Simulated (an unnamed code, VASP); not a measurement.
# Two plane-wave programs on SrCl2

The input INCAR:

```
SYSTEM = SrCl2
  ALGO = Normal
  EDIFF = 1E-6
  ENCUT = 520
  ISIF = 2
  ISMEAR = 0
  LASPH = .TRUE.
  LCHARG = .FALSE.
  LREAL = .FALSE.
  LWAVE = .FALSE.
  NBANDS = 46
  NELM = 100
  PREC = Accurate
  SIGMA = 0.05
```

KPOINTS

```
k-points
0
G
  5 5 2
  0 0 0
```

The input POSCAR:

```
SrCl2
1.0
    3.4855000000     -3.4855000000      0.0000000000
    3.4855000000      0.0000000000     -3.4855000000
    7.8370254038      7.8370254038      7.8370254038
Sr Cl
3 6
Direct
    0.6666666667      0.6666666667      0.1482640998
    0.0000000000      0.0000000000      0.7412611993
    0.3333333333      0.3333333333      0.4447626496
    0.6666666667      0.6666666667      0.3706380121
    1.0000000000      0.0000000000      0.0741394624
    0.3333333333      0.3333333333      0.6671365619
    0.6666666667      0.6666666667      0.8153858368
    1.0000000000      1.0000000000      0.5188872870
    0.3333333333      0.3333333333      0.2223887372
```

Input for the unnamed code:

```yaml
crystal:
  lattice:
    - [3.4855, -3.4855, 0.0]
    - [3.4855, 0.0, -3.4855]
    - [7.8370254038, 7.8370254038, 7.8370254038]
  atoms:
    - { symbol: Sr, position: [0.6666666667, 0.6666666667, 0.1482640998] }
    - { symbol: Sr, position: [0.0, 0.0, 0.7412611993] }
    - { symbol: Sr, position: [0.3333333333, 0.3333333333, 0.4447626496] }
    - { symbol: Cl, position: [0.6666666667, 0.6666666667, 0.3706380121] }
    - { symbol: Cl, position: [1.0, 0.0, 0.0741394624] }
    - { symbol: Cl, position: [0.3333333333, 0.3333333333, 0.6671365619] }
    - { symbol: Cl, position: [0.6666666667, 0.6666666667, 0.8153858368] }
    - { symbol: Cl, position: [1.0, 1.0, 0.518887287] }
    - { symbol: Cl, position: [0.3333333333, 0.3333333333, 0.2223887372] }
basis:
  ecutwfc: 420
kpoints:
  mp_grid: { grid: [5, 5, 2] }
hamiltonian:
  xc: lda
scf:
  occupations: { method: gaussian, width: 0.05 }
output:
  forces: true
  stress: true
  eigenvalues: true
```

Alike in both runs: task single point; functional LDA; k mesh 5 × 5 × 2; occupations gaussian, width 0.05 eV; no spin polarisation.

```csv
,VASP,unnamed code
version,VASP 6.6.1,unnamed code
potentials or method,"VASP PAW LDA potentials, release 64 (Sr_sv, Cl)","scalar-relativistic, plane waves, PAW"
plane-wave cutoff (eV),520,420
valence electrons in the cell,72,72
```

|  | VASP | unnamed code | unnamed code less VASP |
| --- | --- | --- | --- |
| gap on the k mesh at the Fermi level (eV) | 4.64 | 4.63 | -0.007 |
| least direct gap on the mesh (eV) | 4.86 | 4.85 | -0.009 |
| pressure (GPa) | -3.1 | -3.2 | -0.10 |
| traceless stress, the component that is largest in VASP (GPa) | 0.37 | 0.38 | +0.013 |
| rms of the force components (eV/Å) | 0.065 | 0.067 | +0.0023 |

LDA's correlation is that of Perdew and Zunger in VASP and of Perdew and Wang (1992) in the unnamed code. Atom by atom the forces differ by 0.004 eV/Å (rms over components).

Time and hardware:

|  | unnamed code | VASP |
| --- | --- | --- |
| wall time | 9 s | not given |
| run on | 2 threads | 1 core |
| processor | not recorded | Intel Xeon 6975P-C (Granite Rapids) |
| launch command | `dft run input.yaml --threads 2 --pin off --max-ram 2560MiB --backend cpu --events-out ev --progress --plain --runs-dir out` | `mpirun -np 1 vasp_std > vasp.out` |

Each time is that of a single run on a shared host, so it is rough. A run may also have computed things that aren't shown. The unnamed code was a development build.
